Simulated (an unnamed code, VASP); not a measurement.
ZnS in VASP and in the unnamed code

```
Zn S
1.0
     2.70465   -2.70465    0.00000
     2.70465    0.00000   -2.70465
     5.67976    5.13884    5.40930
Zn S
3 3
Direct
  0.65416 0.66667 0.12503
  0.92083 0.00000 0.79170
  0.28750 0.33333 0.45837
  0.57916 0.66667 0.87503
  0.94583 0.00000 0.54170
  0.31250 0.33333 0.20837
```

Alike in both runs: task single point; functional r2SCAN; k mesh 7 × 7 × 3; occupations gaussian, width 0.05 eV; no spin polarisation.

```csv
,VASP,unnamed code
version,VASP 6.6.1,unnamed code
potentials or method,"VASP PAW PBE potentials, release 64 (Zn, S)","scalar-relativistic, plane waves, PAW"
plane-wave cutoff (eV),520,500
valence electrons in the cell,54,54
```

|  | VASP | unnamed code | unnamed code less VASP |
| --- | --- | --- | --- |
| gap on the k mesh at the Fermi level (eV) | 2.54 | 2.53 | -0.009 |
| least direct gap on the mesh (eV) | 2.54 | 2.53 | -0.009 |
| pressure (GPa) | -0.9 | -1.0 | -0.04 |
| traceless stress, the component that is largest in VASP (GPa) | -0.83 | -0.83 | -0.005 |
| rms of the force components (eV/Å) | 0.089 | 0.086 | -0.0032 |

VASP's potentials were made for PBE, not for r2SCAN. Atom by atom the forces differ by 0.011 eV/Å (rms over components).

Cost of the runs:

|  | VASP | unnamed code |
| --- | --- | --- |
| wall time | not given | 41 s |
| run on | 1 core | 2 threads |
| processor | Intel Xeon Platinum 8488C (Sapphire Rapids) | Arm Neoverse V2 |
| launch command | `mpirun -np 1 vasp_std > vasp.out` | `dft run input.yaml --threads 2 --pin off --max-ram 5120MiB --backend cpu --events-out ev --progress --plain --runs-dir out` |

Each time is that of a single run on a shared host, so it is rough. A time includes anything else that the run computed. The unnamed code was a development build. These times show the scale of the cost.
